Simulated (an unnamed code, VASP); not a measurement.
**GaAs: VASP beside the unnamed code**

INCAR

```
SYSTEM = GaAs
ALGO = Normal
EDIFF = 1E-6
EDIFFG = -0.002
ENCUT = 600
IBRION = 2
ISIF = 3
ISMEAR = 0
LASPH = .TRUE.
LCHARG = .FALSE.
LREAL = .FALSE.
LWAVE = .FALSE.
NELM = 80
NSW = 100
PREC = Accurate
SIGMA = 0.02
```

The input KPOINTS:

```
k-points
0
G
  10 10 10
  0 0 0
```

The input POSCAR:

```
GaAs
1.0
    0.0000000000      2.8015691422      2.8015691422
    2.8015691422      0.0000000000      2.8015691422
    2.8015691422      2.8015691422      0.0000000000
Ga As
1 1
Direct
    0.0000000000      0.0000000000      0.0000000000
    0.7500000000      0.7500000000      0.7500000000
```

Input for the unnamed code:

```yaml
crystal:
  lattice:
    - [0.0, 2.8015691422, 2.8015691422]
    - [2.8015691422, 0.0, 2.8015691422]
    - [2.8015691422, 2.8015691422, 0.0]
  atoms:
    - { symbol: Ga, position: [0.0, 0.0, 0.0] }
    - { symbol: As, position: [0.75, 0.75, 0.75] }
basis:
  ecutwfc: 420
kpoints:
  mp_grid: { grid: [10, 10, 10] }
hamiltonian:
  xc: lda
  pseudopotentials: { kind: paw, paw: { folder: soft_1 } }
scf:
  occupations: { method: gaussian, width: 0.02 }
output:
  forces: true
  stress: true
  eigenvalues: true
relax:
  adjacent_minimum: "off"
  f_tol: 0.002
  max_steps: 80
  cell: { stress_tol: 0.02 }
```

Alike in both runs: task relaxation of cell and atoms; functional LDA; k mesh 10 × 10 × 10; occupations gaussian, width 0.02 eV; no spin polarisation.

|  | VASP | unnamed code |
| --- | --- | --- |
| version | VASP 6.6.1 | unnamed code |
| potentials or method | VASP PAW LDA potentials, release 64 (Ga_d, As), cutoff 600 eV | scalar-relativistic, plane waves, PAW |
| valence electrons in the cell | 18 | 28 |

```tsv
	VASP	unnamed code	unnamed code less VASP
gap on the k mesh at the Fermi level, each at its own relaxed structure (eV)	0.51	0.49	-0.015
relaxed volume (Å³/atom)	22.08	21.99	-0.088
relaxed cell length with the largest relative difference (Å)	3.967	3.962	-0.0053
```

LDA's correlation is that of Perdew and Zunger in VASP and of Perdew and Wang (1992) in the unnamed code. VASP's potentials hold 18 valence electrons a cell and the unnamed code's 28, so a difference there can come from the potentials and not from the codes.

Time and hardware:

- unnamed code: 1.4 s of wall time on 4 threads of an Intel Xeon 6975P-C (Granite Rapids), started by `dft run input.yaml --threads 4 --pin off --max-ram 10240MiB --backend cpu --events-out ev --progress --plain --runs-dir out`.

Each run was timed once on a shared host, so it is rough. The unnamed code's time covers its whole relaxation, of 2 steps. The unnamed code was a development build.
